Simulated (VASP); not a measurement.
Set up this calculation in VASP 6.6.1, as the native input.

```
Task                   : relaxation of cell and atoms
Functional             : PBE
Potentials or basis    : VASP PAW PBE potentials, release 64 (Te, Pb_d, S)
Cutoff                 : 500 eV
k mesh                 : 3 × 3 × 2
Occupations            : gaussian, width 0.15 eV
Spin                   : no spin polarisation
Dipole correction      : no
Further INCAR settings : ALGO = Normal; EDIFF = 1e-07; IBRION = 2; EDIFFG = -0.08; NSW = 36; ISIF = 3
```

The structure of TePbS4 lies in POSCAR:

```
TePbS4
1.0
    4.7075340200      0.0000000000      0.0000000000
    0.0000000000      4.7075340200      0.0000000000
    0.0000000000      0.0000000000      6.7952100300
Te Pb S
1 1 4
Direct
    0.0000000000      0.0000000000      0.5000000000
    0.5000000000      0.5000000000      0.0000000000
    0.5000000000      0.0000000000      0.2657380100
    0.5000000000      0.0000000000      0.7342619900
    0.0000000000      0.5000000000      0.7342619900
    0.0000000000      0.5000000000      0.2657380100
```

The cell was generated, and may not be a known phase.

These files were run (other wordings do the same):

INCAR

```
ALGO = Normal
EDIFF = 1E-7
EDIFFG = -0.08
ENCUT = 500
GGA = PE
GGA_COMPAT = False
IBRION = 2
ISIF = 3
ISMEAR = 0
LASPH = True
LCHARG = False
LREAL = False
LWAVE = False
NELM = 120
NELMIN = 4
NSW = 36
PREC = Accurate
SIGMA = 0.15
```

KPOINTS

```
k-points
0
Gamma
  3 3 2
```

Potentials or basis: VASP PAW PBE potentials, release 64 (Te, Pb_d, S).

Run with:

```sh
$ cat potpaw_PBE.64/Te/POTCAR potpaw_PBE.64/Pb_d/POTCAR potpaw_PBE.64/S/POTCAR > POTCAR
$ mpirun -np 1 vasp_std > vasp.out
```

Results of the run:

The relaxed volume is 24.76 Å³/atom. The relaxed cell is a = 4.398 Å, b = 4.398 Å, c = 7.680 Å, α = 90.00°, β = 90.00°, γ = 90.00° and the space group after relaxing (to 0.1 Å) is P4/mmm (No. 123). The energy gained by relaxing is 54.4 meV/atom. The ionic steps are 15. The pressure after relaxing is 0.1 GPa. The largest force after relaxing is 0.014 eV/Å and the band gap on the k mesh is zero (bands 22 and 23 overlap by 1.12 eV).

Caveat: the k points lie up to 0.48 Å⁻¹ apart in the final cell, too coarse for converged energies and pressures of a metal; spin-orbit coupling is left out, which moves the levels of the heavy elements.

It took 5.3 min on 1 thread of Intel Xeon 8481C, with other jobs on the host, peak memory 0.26 GiB.
